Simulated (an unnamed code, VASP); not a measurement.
**One calculation of FeSi, two programs**

The input INCAR:

```
SYSTEM = FeSi
PREC     = Accurate       ! precision mode
ENCUT    = 520            ! plane-wave cutoff, eV
EDIFF    = 1E-7           ! SCF threshold, eV
ISMEAR   = 0              ! smearing method
SIGMA    = 0.01           ! smearing width, eV
LREAL    = .FALSE.        ! projectors in reciprocal space
LASPH    = .TRUE.         ! aspherical terms in the spheres
NELM     = 120            ! most SCF steps
ALGO     = Normal         ! electronic algorithm
ISIF     = 2              ! what is computed and relaxed
LWAVE    = .FALSE.        ! write WAVECAR
LCHARG   = .FALSE.        ! write CHGCAR
IBRION   = 2              ! ionic algorithm
NSW      = 50             ! ionic steps
EDIFFG   = -0.01          ! ionic threshold
GGA_COMPAT= .FALSE.      
NELMIN   = 4
```

The input KPOINTS:

```
Automatic mesh
0
G
  8 8 8
  0 0 0
```

POSCAR

```
FeSi
1.0
    4.3247859431      0.0000000000      0.0000000000
    0.0000000000      4.3247859431      0.0000000000
    0.0000000000      0.0000000000      4.3247859431
Fe Si
4 4
Direct
    0.1368145624      0.1368145624      0.1368145624
    0.3631854376      0.8631854376      0.6368145624
    0.6368145624      0.3631854376      0.8631854376
    0.8631854376      0.6368145624      0.3631854376
    0.8408089208      0.8408089208      0.8408089208
    0.6591910792      0.1591910792      0.3408089208
    0.3408089208      0.6591910792      0.1591910792
    0.1591910792      0.3408089208      0.6591910792
```

Input for the unnamed code:

```yaml
crystal:
  lattice:
    - [4.3247859431, 0.0, 0.0]
    - [0.0, 4.3247859431, 0.0]
    - [0.0, 0.0, 4.3247859431]
  atoms:
    - { symbol: Fe, position: [0.1368145624, 0.1368145624, 0.1368145624] }
    - { symbol: Fe, position: [0.3631854376, 0.8631854376, 0.6368145624] }
    - { symbol: Fe, position: [0.6368145624, 0.3631854376, 0.8631854376] }
    - { symbol: Fe, position: [0.8631854376, 0.6368145624, 0.3631854376] }
    - { symbol: Si, position: [0.8408089208, 0.8408089208, 0.8408089208] }
    - { symbol: Si, position: [0.6591910792, 0.1591910792, 0.3408089208] }
    - { symbol: Si, position: [0.3408089208, 0.6591910792, 0.1591910792] }
    - { symbol: Si, position: [0.1591910792, 0.3408089208, 0.6591910792] }
basis:
  ecutwfc: 420
kpoints:
  mp_grid: { grid: [8, 8, 8] }
hamiltonian:
  xc: lda
  pseudopotentials: { kind: paw }
scf:
  occupations: { method: gaussian, width: 0.01 }
output:
  forces: true
  stress: true
  eigenvalues: true
relax:
  adjacent_minimum: "off"
  f_tol: 0.01
  max_steps: 30
```

Alike in both runs: task relaxation of the atoms; functional LDA; k mesh 8 × 8 × 8; occupations gaussian, width 0.01 eV; no spin polarisation.

|  | VASP | unnamed code |
| --- | --- | --- |
| version | VASP 6.6.1 | unnamed code |
| potentials or method | VASP PAW LDA potentials, release 64 (Fe, Si) | scalar-relativistic, plane waves, PAW |
| plane-wave cutoff (eV) | 520 | 420 |
| valence electrons in the cell | 48 | 80 |

|  | VASP | unnamed code | unnamed code less VASP |
| --- | --- | --- | --- |
| gap on the k mesh at the Fermi level, each at its own relaxed structure (eV) | 0.12 | 0.13 | +0.009 |

LDA's correlation is that of Perdew and Zunger in VASP and of Perdew and Wang (1992) in the unnamed code. VASP's potentials hold 48 valence electrons a cell and the unnamed code's 80, so a difference there can come from the potentials and not from the codes. The unnamed code's warnings: stress scf threshold loose.

Run times:

- unnamed code: 27 s of wall time on 2 threads of an Arm Neoverse V2, started by `dft run input.yaml --threads 2 --pin off --max-ram 5120MiB --backend cpu --events-out ev --progress --plain --runs-dir out`.

Each time is that of a single run on a host shared with other jobs, which can slow it. The unnamed code's time covers its whole relaxation, of 4 steps. The unnamed code was a development build. These times show the scale of the cost.
